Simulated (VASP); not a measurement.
**Hf3F: single point with LDA**

System: Hf3F, a slab with vacuum.

```
Hf F
1.0
     3.08291    0.00000    0.00000
     0.00000    3.08291    0.00000
     0.00000    0.00000   21.09278
Hf F
3 1
Direct
  0.50000 0.50000 0.18964
  0.00000 0.00000 0.28673
  0.50000 0.50000 0.38368
  0.50000 0.50000 0.50078
```

- Program: VASP 6.6.1
- Task: single point
- Functional: LDA
- Potentials or basis: VASP PAW LDA potentials, release 64 (Hf_pv, F)
- Cutoff: 520 eV
- k mesh: 9 × 9 × 1
- Occupations: gaussian, width 0.1 eV
- Spin: no spin polarisation

The largest force is 5.238 eV/Å and the band gap on the k mesh is zero (an odd number of electrons rules out a gap without spin polarisation).

Forces on the atoms (eV/Å):
```
Hf   0.000  0.000  0.042
Hf   0.000  0.000 -0.603
Hf   0.000  0.000  5.238
F    0.000  0.000 -4.676
```

Levels at points of the mesh, in eV from the Fermi level:
```csv
k point,band 15,band 16,band 17,band 18,band 19,band 20,band 21,band 22
"(0.00, 0.00, 0.00)",-1.59,-0.98,-0.19,-0.19,0.00,0.99,1.80,1.80
```

Run time: 5 min on 1 thread of Intel(R) Xeon(R) Platinum 8488C (Sapphire Rapids) (shared host), peak memory 0.26 GiB.

Caveat: spin-orbit coupling is left out, which moves the levels of the heavy elements.
